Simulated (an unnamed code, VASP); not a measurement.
**Two plane-wave programs on Li12In4H**

Contents of INCAR:

```
PREC = Accurate
ENCUT = 650
EDIFF = 1E-6
ISMEAR = -1
SIGMA = 0.1
LREAL = F
LASPH = T
NELM = 120
ALGO = Normal
ISIF = 2
LWAVE = F
LCHARG = T
LELF = T
LVHAR = T
NBANDS = 58
GGA_COMPAT = F
```

Contents of KPOINTS:

```
regular mesh
0
Gamma
  3 3 3
```

File POSCAR:

```
Li12In4H
1.0
    0.0000000000      6.5869380000      6.5869380000
    6.5869380000      0.0000000000      6.5869380000
    3.2934690000      3.2934690000      0.0000000000
Li In H
12 4 1
Direct
    0.1250000000      0.1250000000      0.2500000000
    0.3750000000      0.3750000000      0.7500000000
    0.2500000000      0.2500000000      0.5000000000
    0.1250000000      0.6250000000      0.2500000000
    0.3750000000      0.8750000000      0.7500000000
    0.2500000000      0.7500000000      0.5000000000
    0.6250000000      0.1250000000      0.2500000000
    0.8750000000      0.3750000000      0.7500000000
    0.7500000000      0.2500000000      0.5000000000
    0.6250000000      0.6250000000      0.2500000000
    0.8750000000      0.8750000000      0.7500000000
    0.7500000000      0.7500000000      0.5000000000
    0.0000000000      0.0000000000      0.0000000000
    0.0000000000      0.5000000000      0.0000000000
    0.5000000000      0.0000000000      0.0000000000
    0.5000000000      0.5000000000      0.0000000000
    0.0625000000      0.1875000000      0.6250000000
```

Input for the unnamed code:

```yaml
crystal:
  lattice:
    - [0.0, 3.293469, 3.293469]
    - [3.293469, 0.0, 3.293469]
    - [3.293469, 3.293469, 0.0]
  atoms:
    - { symbol: Li, position: [0.25, 0.25, 0.25] }
    - { symbol: Li, position: [0.75, 0.75, 0.75] }
    - { symbol: Li, position: [0.5, 0.5, 0.5] }
    - { symbol: In, position: [0.0, 0.0, 0.0] }
  supercell: [2, 2, 1]
  defects:
    - { interstitial: { symbol: H, position: [0.0625, 0.1875, 0.625] } }
kpoints:
  mp_grid:
    grid: [3, 3, 3]
    shift: [0.0, 0.0, 0.0]
hamiltonian:
  xc: lda
scf:
  occupations:
    method: fermi_dirac
output:
  forces: true
  eigenvalues: true
```

Alike in both runs: task single point; functional LDA; k mesh 3 × 3 × 3; no spin polarisation.

|  | VASP | unnamed code |
| --- | --- | --- |
| version | VASP 6.6.1 | unnamed code |
| potentials or method | VASP PAW LDA potentials, release 64 (Li_sv, In_d, H), cutoff 650 eV | plane waves, PAW |
| occupations | fermi-dirac, width 0.1 eV | fermi-dirac |
| valence electrons in the cell | 89 | 89 |

The unnamed code gave:

| Property | Result |
| --- | --- |
| gap on the k mesh at the Fermi level (eV) | none |
| rms of the force components (eV/Å) | 0.129 |

Q: Which values does VASP return?

A: gap on the k mesh at the Fermi level (eV): none; rms of the force components (eV/Å): 0.130.

LDA's correlation is that of Perdew and Zunger in VASP and of Perdew and Wang (1992) in the unnamed code. A gap of «none» marks a metal or a gap that the smearing closes.

The k mesh is coarse, so the values compare programs but aren't converged.
